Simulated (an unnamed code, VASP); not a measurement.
**NiSeS: VASP beside the unnamed code**

INCAR

```
  PREC = Accurate
  ENCUT = 520
  EDIFF = 1E-6
  ISMEAR = 0
  SIGMA = 0.05
  LREAL = F
  LASPH = T
  NELM = 120
  ALGO = Normal
  ISIF = 2
  LWAVE = F
  LCHARG = F
  LDIPOL = T
  IDIPOL = 3
  DIPOL = 0.5 0.5 0.301
  GGA = PE
  NBANDS = 18
  GGA_COMPAT = F
  NELMDL = -8
```

KPOINTS

```
Automatic mesh
0
Gamma
  6 6 1
```

File POSCAR:

```
NiSeS
1.0
    3.4900518058      0.0000000000      0.0000000000
   -1.7450259029      3.0224735243      0.0000000000
    0.0000000000      0.0000000000     29.9193342808
Ni S Se
1 1 1
Direct
    0.3333333333      0.6666666667      0.3034156851
    0.6666666667      0.3333333333      0.3389171036
    0.6666666667      0.3333333333      0.2600937073
```

Input for the unnamed code:

```yaml
crystal:
  lattice:
    - [3.4900518058, 0.0, 0.0]
    - [-1.7450259029, 3.0224735243, 0.0]
    - [0.0, 0.0, 29.9193342808]
  atoms:
    - { symbol: Ni, position: [0.3333333333, 0.6666666667, 0.3034156851] }
    - { symbol: S, position: [0.6666666667, 0.3333333333, 0.3389171036] }
    - { symbol: Se, position: [0.6666666667, 0.3333333333, 0.2600937073] }
  periodic: [true, true, false]
kpoints:
  mp_grid: { grid: [6, 6, 1] }
hamiltonian:
  xc: pbe
scf:
  occupations: { method: gaussian, width: 0.05 }
  n_extra_bands: 4
output:
  forces: true
  stress: true
  eigenvalues: true
```

Alike in both runs: task single point; functional PBE; k mesh 6 × 6 × 1; occupations gaussian, width 0.05 eV; no spin polarisation.

|  | VASP | unnamed code |
| --- | --- | --- |
| version | VASP 6.6.1 | unnamed code |
| potentials or method | VASP PAW PBE potentials, release 64 (Ni, S, Se) | plane waves |
| plane-wave cutoff (eV) | 520 | 420 |
| valence electrons in the cell | 22 | 40 |

```csv
,VASP,unnamed code,unnamed code less VASP
rms of the force components (eV/Å),0.096,0.108,+0.0117
```

Atom by atom the forces differ by 0.019 eV/Å (rms over components). The functional is the same, so the differences come from potentials, cutoffs and numerics. VASP's potentials hold 22 valence electrons a cell and the unnamed code's 40, so a difference there can come from the potentials and not from the codes.

Time and hardware:

|  | VASP | unnamed code |
| --- | --- | --- |
| wall time | not given | 2.2 s |
| run on | 1 core | 4 threads |
| processor | Intel Xeon 8481C | Arm Neoverse V1 |
| launch command | `mpirun -np 1 vasp_std > vasp.out` | `dft run input.yaml --threads 4 --pin off --max-ram 4608MiB --backend cpu --events-out ev --progress --plain --runs-dir out` |

Each run was timed once on a host shared with other jobs, which can slow it. A run may also have computed things that aren't shown. The unnamed code was a development build.
